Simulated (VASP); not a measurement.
# CuI (F-43m) in VASP: notebook

Runs on CuI. Level: PBE. Tasks: single point.

All numbers are computed with VASP 6.6.1; they aren't measurements. Logs are shortened: lines on timing, memory, paths and dates and some standing lists are left out, and cuts for length are marked.

**1. The cell of the first run**

It takes space group F-43m (No. 216, cubic). The conventional cell has a = 6.024 Å, b = 6.024 Å, c = 6.024 Å, α = 90.00°, β = 90.00°, γ = 90.00°. Cu (site symmetry -43m) has 4 I at 2.61 Å within 3.4 Å. Within 3.4 Å of I (site symmetry -43m) lie 4 Cu at 2.61 Å.

**2. Single point, PBE**

INCAR

```
SYSTEM = CuI
ALGO = Normal
EDIFF = 1E-6
ENCUT = 520
GGA = PE
ISIF = 2
ISMEAR = 1
LASPH = .True.
LCHARG = .True.
LELF = .True.
LREAL = .False.
LVHAR = .True.
LWAVE = .False.
NBANDS = 16
NELM = 60
PREC = Accurate
SIGMA = 0.05
```

KPOINTS

```
k-points
0
Gamma
  6 6 6
  0 0 0
```

POSCAR

```
CuI
1.0
    0.0000000000      3.0120429050      3.0120429050
    3.0120429050      0.0000000000      3.0120429050
    3.0120429050      3.0120429050      0.0000000000
Cu I
1 1
Direct
    0.2500000000      0.2500000000      0.2500000000
    0.0000000000      0.0000000000      0.0000000000
```

Potentials or basis: VASP PAW PBE potentials, release 64 (Cu, I).

The run is started by

```sh
$ cat potpaw_PBE.64/Cu/POTCAR potpaw_PBE.64/I/POTCAR > POTCAR
$ mpirun -np 1 vasp_std > vasp.out
```

OUTCAR:

```text
SYSTEM = CuI
   EDIFF = 1E-6
   ENCUT = 520
   GGA = PE
   ISIF = 2
   ISMEAR = 1
   LASPH = .True.
   LREAL = .False.
   NELM = 60
   PREC = Accurate

 ion  position               nearest neighbor table
   1  0.250  0.250  0.250-   2 2.61   2 2.61   2 2.61   2 2.61
   2  0.000  0.000  0.000-   1 2.61   1 2.61   1 2.61   1 2.61

  LATTYP: Found a face centered cubic cell.
 ALAT       =     6.0240858100

  Lattice vectors:

 A1 = (   0.0000000000,   3.0120429050,   3.0120429050)
 A2 = (   3.0120429050,   0.0000000000,   3.0120429050)
 A3 = (   3.0120429050,   3.0120429050,   0.0000000000)

Analysis of symmetry for initial positions (statically):
=====================================================================
 Subroutine PRICEL returns:
 Original cell was already a primitive cell.

 Routine SETGRP: Setting up the symmetry group for a
 face centered cubic supercell.

 Subroutine GETGRP returns: Found 24 space group operations
 (whereof 24 operations were pure point group operations)
 out of a pool of 48 trial point group operations.

The static configuration has the point symmetry T_d .

Analysis of symmetry for dynamics (positions and initial velocities):
=====================================================================
 Subroutine PRICEL returns:
 Original cell was already a primitive cell.

 Routine SETGRP: Setting up the symmetry group for a
 face centered cubic supercell.

 Subroutine GETGRP returns: Found 24 space group operations
 (whereof 24 operations were pure point group operations)
 out of a pool of 48 trial point group operations.

The dynamic configuration has the point symmetry T_d .

 Subroutine INISYM returns: Found 24 space group operations
 (whereof 24 operations are pure point group operations),
 and found     1 'primitive' translations

----------------------------------------------------------------------------------------

                                     Primitive cell

  volume of cell :      54.6529

  direct lattice vectors                    reciprocal lattice vectors
     0.000000000  3.012042905  3.012042905    -0.166000291  0.166000291  0.166000291
     3.012042905  0.000000000  3.012042905     0.166000291 -0.166000291  0.166000291
     3.012042905  3.012042905  0.000000000     0.166000291  0.166000291 -0.166000291

  length of vectors
     4.259671927  4.259671927  4.259671927     0.287520939  0.287520939  0.287520939

  position of ions in fractional coordinates (direct lattice)
     0.250000000  0.250000000  0.250000000
     0.000000000  0.000000000  0.000000000

  ion indices of the primitive-cell ions
   primitive index   ion index
                 1           1
                 2           2

----------------------------------------------------------------------------------------

 KPOINTS: k-points

Automatic generation of k-mesh.
 Grid dimensions read from file:
 generate k-points for:    6    6    6

 Generating k-lattice:

  Cartesian coordinates                     Fractional coordinates (reciprocal lattice)
    -0.027666715  0.027666715  0.027666715     0.166666667  0.000000000  0.000000000
     0.027666715 -0.027666715  0.027666715     0.000000000  0.166666667  0.000000000
     0.027666715  0.027666715 -0.027666715     0.000000000  0.000000000  0.166666667

  Length of vectors
     0.047920156  0.047920156  0.047920156

  Shift w.r.t. Gamma in fractional coordinates (k-lattice)
     0.000000000  0.000000000  0.000000000

 Subroutine IBZKPT returns following result:
 ===========================================

 Found     16 irreducible k-points:

 Following reciprocal coordinates:
            Coordinates               Weight
  0.000000  0.000000  0.000000      1.000000
  0.166667  0.000000  0.000000      8.000000
  0.333333  0.000000  0.000000      8.000000
  0.500000  0.000000  0.000000      4.000000
  0.166667  0.166667  0.000000      6.000000
  0.333333  0.166667  0.000000     24.000000
[... 8 lines left out ...]
 -0.333333  0.333333  0.166667     24.000000
 -0.333333  0.500000  0.166667     12.000000
   k-points           NKPTS =     16   k-points in BZ     NKDIM =     16   number of bands    NBANDS=     16
   number of dos      NEDOS =    301   number of ions     NIONS =      2
   total plane-waves  NPLWV =  32768
   dimension x,y,z NGX =    32 NGY =   32 NGZ =   32
   dimension x,y,z NGXF=    64 NGYF=   64 NGZF=   64
   ions per type =               1   1
   NGX,Y,Z   is equivalent  to a cutoff of  12.49, 12.49, 12.49 a.u.
   NGXF,Y,Z  is equivalent  to a cutoff of  24.98, 24.98, 24.98 a.u.
 SYSTEM =  CuI
   PREC   = accura    normal or accurate (medium, high low for compatibility)
   ISTART =      0    job   : 0-new  1-cont  2-samecut
   ICHARG =      2    charge: 1-file 2-atom 10-const
   ISPIN  =      1    spin polarized calculation?
   LNONCOLLINEAR =      F non collinear calculations
   LSORBIT =      F    spin-orbit coupling
   LASPH  =      T    aspherical Exc in radial PAW
   ENCUT  =  520.0 eV  38.22 Ry    6.18 a.u.   7.92  7.92  7.92*2*pi/ulx,y,z
   NELM   =     60;   NELMIN=  2; NELMDL= -5     # of ELM steps
   EDIFF  = 0.1E-05   stopping-criterion for ELM
   LREAL  =      F    real-space projection
   EDIFFG = 0.1E-04   stopping-criterion for IOM
   NSW    =      0    number of steps for IOM
   IBRION =     -1    ionic relax: 0-MD 1-quasi-New 2-CG
   NFREE  =      0    steps in history (QN), initial steepest desc. (CG)
   ISIF   =      2    stress and relaxation
   ISYM   =      2    0-nonsym 1-usesym 2-fastsym
   POTIM  = 0.5000    time-step for ionic-motion
   TEBEG  =    0.0;   TEEND  =   0.0 temperature during run
   PSTRESS=    0.0 pullay stress
   NELECT =      18.0000    total number of electrons
   NUPDOWN=      -1.0000    fix difference up-down
   EMIN   =  10.00;   EMAX   =-10.00  energy-range for DOS
   EFERMI =   0.00;   METHOD = LEGACY
   ISMEAR =     1;   SIGMA  =   0.05  broadening in eV -4-tet -1-fermi 0-gaus
   EFERMI_NEDOS =   21; number of points for ismear=-14 and -15
   IALGO  =     38    algorithm
   IMIX   =      4    mixing-type and parameters
     AMIX     =   0.40;   BMIX     =  1.00
     AMIX_MAG =   1.60;   BMIX_MAG =  1.00
  volume/ion in A,a.u.               =      27.33       184.41
  Fermi-wavevector in a.u.,A,eV,Ry     =   1.130562  2.136453 17.390575  1.278171
  Thomas-Fermi vector in A             =   2.267259
   LORBIT       =      0    0 simple, 1 ext, 2 COOP (PROOUT), +10 PAW based schemes
   GGA     = PE    functional components
   LHFCALC =     F    Hartree Fock is set to
   AEXX    =    0.0000 exact exchange contribution
   IVDW    =     0    specifies the selected vdW correction
   LEPSILON=     F    determine dielectric tensor
   LRPA    =     F    only Hartree local field effects (RPA)
 non-spin polarized calculation
 Methfessel and Paxton  Order N= 1 SIGMA  =   0.05
  energy-cutoff  :      520.00
  volume of cell :       54.65
 maximum number of plane-waves:      1488
   NGX = 15   NGY = 15   NGZ = 15

 number of electron      18.0000016 magnetization

 Free energy of the ion-electron system (eV)
  ---------------------------------------------------
  ext. energy  EPLUGINS =         0.00000000
  ---------------------------------------------------
  free energy    TOTEN  =        -5.55436408 eV

  energy without entropy =       -5.55440434  energy(sigma->0) =       -5.55437750

 E-fermi :   4.6845     XC(G=0):  -9.0260

 val. band max:        4.6423819244   @ k =   0.0000   0.0000   0.0000
 cond. band min:       5.8371661445   @ k =   0.0000   0.0000   0.0000
 fundamental gap:      1.1947842201
 Fermi energy:         4.6844754595

 k-point     1 :       0.0000    0.0000    0.0000
  band No.  band energies     occupation
      1      -9.4698      2.00000
      2       0.9160      2.00000
      3       0.9160      2.00000
      4       0.9160      2.00000
      5       2.7108      2.00000
      6       2.7108      2.00000
[... 8 lines left out ...]
     15      14.2539      0.00000
     16      14.2539      0.00000

 k-point     2 :       0.1667    0.0000    0.0000
  band No.  band energies     occupation
      1      -9.3388      2.00000
      2       0.4104      2.00000
      3       0.9267      2.00000
      4       0.9267      2.00000
      5       2.7015      2.00000
      6       2.7015      2.00000
[... 8 lines left out ...]
     15      13.3958      0.00000
     16      13.8062      0.00000

 k-point     3 :       0.3333    0.0000    0.0000
  band No.  band energies     occupation
      1      -9.0503      2.00000
      2      -0.5782      2.00000
      3       0.9406      2.00000
      4       0.9406      2.00000
      5       2.7125      2.00000
      6       2.7125      2.00000
[... 8 lines left out ...]
     15      13.8901      0.00000
     16      13.8901      0.00000

 k-point     4 :       0.5000    0.0000    0.0000
  band No.  band energies     occupation
      1      -8.8896      2.00000
      2      -1.0584      2.00000
      3       0.9434      2.00000
      4       0.9434      2.00000
      5       2.7395      2.00000
      6       2.7395      2.00000
[... 8 lines left out ...]
     15      15.5679      0.00000
     16      15.5679      0.00000
[... 172 lines left out ...]
 k-point    14 :       0.5000    0.3333    0.1667
  band No.  band energies     occupation
      1      -8.8509      2.00000
      2      -0.5956      2.00000
      3       0.4321      2.00000
      4       0.8773      2.00000
      5       2.6473      2.00000
      6       2.7285      2.00000
[... 8 lines left out ...]
     15      15.6603      0.00000
     16      16.7645      0.00000

 k-point    15 :      -0.3333    0.3333    0.1667
  band No.  band energies     occupation
      1      -8.7409      2.00000
      2      -0.6472      2.00000
      3       0.1303      2.00000
      4       0.8380      2.00000
      5       2.6156      2.00000
      6       2.7121      2.00000
[... 8 lines left out ...]
     15      15.8412      0.00000
     16      16.5001      0.00000

 k-point    16 :      -0.3333    0.5000    0.1667
  band No.  band energies     occupation
      1      -8.6893      2.00000
      2      -0.7470      2.00000
      3       0.2751      2.00000
      4       0.7465      2.00000
      5       2.6641      2.00000
      6       2.6643      2.00000
[... 8 lines left out ...]
     15      16.2352      0.00000
     16      16.7741      0.00000

------------------------ aborting loop because EDIFF is reached ----------------------------------------

  FORCE on cell =-STRESS in cart. coord.  units (eV):
  Direction    XX          YY          ZZ          XY          YZ          ZX
  --------------------------------------------------------------------------------------
  -------------------------------------------------------------------------------------
  Total        0.3948556      0.3948556      0.3948556      0.0000000     -0.0000000      0.0000000
  in kB       11.5753846     11.5753846     11.5753846      0.0000000     -0.0000000      0.0000000
  external PRESSURE =      11.5753846 kB  Pullay stress =       0.0000000 kB

 VOLUME and BASIS-vectors are now :
 -----------------------------------------------------------------------------
  energy-cutoff  :      520.00
  volume of cell :       54.65
      direct lattice vectors                 reciprocal lattice vectors
     0.000000000  3.012042905  3.012042905    -0.166000291  0.166000291  0.166000291
     3.012042905  0.000000000  3.012042905     0.166000291 -0.166000291  0.166000291
     3.012042905  3.012042905  0.000000000     0.166000291  0.166000291 -0.166000291

 POSITION                                       TOTAL-FORCE (eV/Angst)
 -----------------------------------------------------------------------------------
      1.50602      1.50602      1.50602        -0.000000      0.000000      0.000000
      0.00000      0.00000      0.00000         0.000000     -0.000000     -0.000000
 -----------------------------------------------------------------------------------
    total drift:                                0.000001      0.000001      0.000001

  FREE ENERGIE OF THE ION-ELECTRON SYSTEM (eV)
  ---------------------------------------------------
  free  energy   TOTEN  =        -5.5543640761 eV

  energy  without entropy=       -5.5544043393  energy(sigma->0) =       -5.55437750
```

Wall time 19 s (1 thread of Intel Xeon Platinum 8259CL at 2.50GHz (Skylake/Cascade Lake), shared host); peak memory 0.17 GiB.

Results:

```yaml
Free_energy: -5.5544 eV
Pressure: 1.2 GPa
Band_gap_on_the_k_mesh: 1.19 eV
```

Caveat: spin-orbit coupling is left out, which moves the levels of the heavy elements. PBE gaps usually lie below the measured ones, often by a third to a half.

**3. Single point, PBE**

INCAR

```
PREC     = Accurate       # precision mode
ENCUT    = 520            # plane-wave cutoff, eV
EDIFF    = 1E-7           # SCF threshold, eV
ISMEAR   = 1              # smearing method
SIGMA    = 0.001          # smearing width, eV
LREAL    = F              # projectors in reciprocal space
LASPH    = T              # aspherical terms in the spheres
NELM     = 80             # most SCF steps
ALGO     = Normal         # electronic algorithm
ISIF     = 2              # what is computed and relaxed
LWAVE    = F              # write WAVECAR
LCHARG   = F              # write CHGCAR
GGA      = PE             # functional
NBANDS   = 16             # bands
```

KPOINTS

```
regular mesh
0
Gamma
  6 6 6
```

POSCAR is that of step 2.

Potentials or basis: VASP PAW PBE potentials, release 64 (Cu, I).

The run is started by

```sh
$ cat potpaw_PBE.64/Cu/POTCAR potpaw_PBE.64/I/POTCAR > POTCAR
$ mpirun -np 1 vasp_std > vasp.out
```

It took 18 s on 1 thread of Intel Xeon Platinum 8259CL at 2.50GHz (Skylake/Cascade Lake), shared host; peak memory 0.18 GiB.

The run converged. Its results:

- Free energy: -5.5544 eV
- Pressure: 1.2 GPa
- Band gap on the k mesh: 1.19 eV

Levels at points of the mesh, in eV from the valence-band top:
```tsv
k point	band 6	band 7	band 8	band 9	band 10	band 11	band 12	band 13
(0.00, 0.00, 0.00)	-1.93	0.00	0.00	0.00	1.19	4.85	4.85	4.85
(0.50, 0.00, 0.00)	-1.90	-1.86	-0.74	-0.74	2.17	5.39	5.39	7.44
(0.50, 0.50, 0.00)	-1.87	-1.84	-1.56	-1.56	2.68	2.90	9.32	9.86
```

Caveat: spin-orbit coupling is left out, which moves the levels of the heavy elements.
